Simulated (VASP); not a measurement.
Set up this calculation in VASP 6.6.1, as the native input.

| Item | Value |
| --- | --- |
| Task | relaxation of cell and atoms |
| Functional | PBE |
| Potentials or basis | VASP PAW PBE potentials, release 64 (Al, B, N) |
| Cutoff | 600 eV |
| k mesh | 12 × 12 × 12 |
| Occupations | gaussian, width 0.02 eV |
| Spin | no spin polarisation |
| Dipole correction | no |
| Further INCAR settings | ALGO = Normal; EDIFF = 1e-07; IBRION = 2; EDIFFG = -0.01; NSW = 100; ISIF = 3 |

The structure of Al2BN3 lies in POSCAR:

```
Al2BN3
1.0
   -1.4541421029      1.4541421029      6.3808801067
    1.4541421029     -1.4541421029      6.3808801067
    1.4541421029      1.4541421029     -6.3808801067
Al B N
2 1 3
Direct
    0.6587987448      0.6587987448      0.0000000000
    0.3412012552      0.3412012552      0.0000000000
    0.0000000000      0.0000000000      0.0000000000
    0.4329598636      0.9329598636      0.5000000000
    0.0670401364      0.5670401364      0.5000000000
    0.7500000000      0.2500000000      0.5000000000
```

The input as run:

INCAR

```
SYSTEM = Al2BN3
PREC = Accurate
ENCUT = 600
EDIFF = 1E-7
ISMEAR = 0
SIGMA = 0.02
LREAL = .FALSE.
LASPH = .TRUE.
NELM = 60
ALGO = Normal
ISIF = 3
LWAVE = .FALSE.
LCHARG = .FALSE.
GGA = PE
IBRION = 2
NSW = 100
EDIFFG = -0.01
```

KPOINTS

```
regular mesh
0
G
  12 12 12
  0 0 0
```

Potentials or basis: VASP PAW PBE potentials, release 64 (Al, B, N).

The run is started by

```sh
$ cat potpaw_PBE.64/Al/POTCAR potpaw_PBE.64/B/POTCAR potpaw_PBE.64/N/POTCAR > POTCAR
$ mpirun -np 1 vasp_std > vasp.out
```

Results of the run:

```
Relaxed volume                        : 8.98 Å³/atom
Relaxed cell                          : a = 6.700 Å, b = 6.700 Å, c = 6.700 Å, α = 154.94°, β = 154.94°, γ = 35.73°
Space group after relaxing (to 0.1 Å) : I-4m2 (No. 119)
Energy gained by relaxing             : 0.0 meV/atom
Ionic steps                           : 3
Pressure after relaxing               : 0.0 GPa
Largest force after relaxing          : 0.005 eV/Å
Band gap on the k mesh                : 2.99 eV (least direct gap 3.25 eV)
```

Run time: 12 min on 1 thread of Intel(R) Xeon(R) 6975P-C (Granite Rapids), with other jobs on the host, peak memory 0.53 GiB.
